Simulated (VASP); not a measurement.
HRh12, 13 atoms in the cell. The cell holds a slab with vacuum, 13 atoms: a = 5.417 Å, b = 5.417 Å, c = 19.174 Å, α = 90.00°, β = 90.00°, γ = 90.00°. 

```yaml
Program: VASP 6.6.1
Task: single point
Functional: PBE
Potentials_or_basis: VASP PAW PBE potentials, release 64 (Rh_pv, H)
Cutoff: 520 eV
k_mesh: 5 × 5 × 1
Occupations: gaussian, width 0.1 eV
Spin: no spin polarisation
Dipole_correction: yes
Further_INCAR_settings: ALGO = Normal; EDIFF = 1e-07; NBANDS = 102
```

Potentials or basis: VASP PAW PBE potentials, release 64 (Rh_pv, H).

The run is started by

```console
$ cat potpaw_PBE.64/Rh_pv/POTCAR potpaw_PBE.64/H/POTCAR > POTCAR
$ mpirun -np 1 vasp_std > vasp.out
```

Hardware: 1 thread of Intel(R) Xeon(R) Platinum 8259CL CPU @ 2.50GHz (Skylake/Cascade Lake), with other jobs on the host.

Task: Estimate the wall time of this run.

Result: Run time: 14 min on 1 thread of Intel(R) Xeon(R) Platinum 8259CL CPU @ 2.50GHz (Skylake/Cascade Lake), with other jobs on the host, peak memory 0.61 GiB. Counts: scf iterations 29, k points 6.
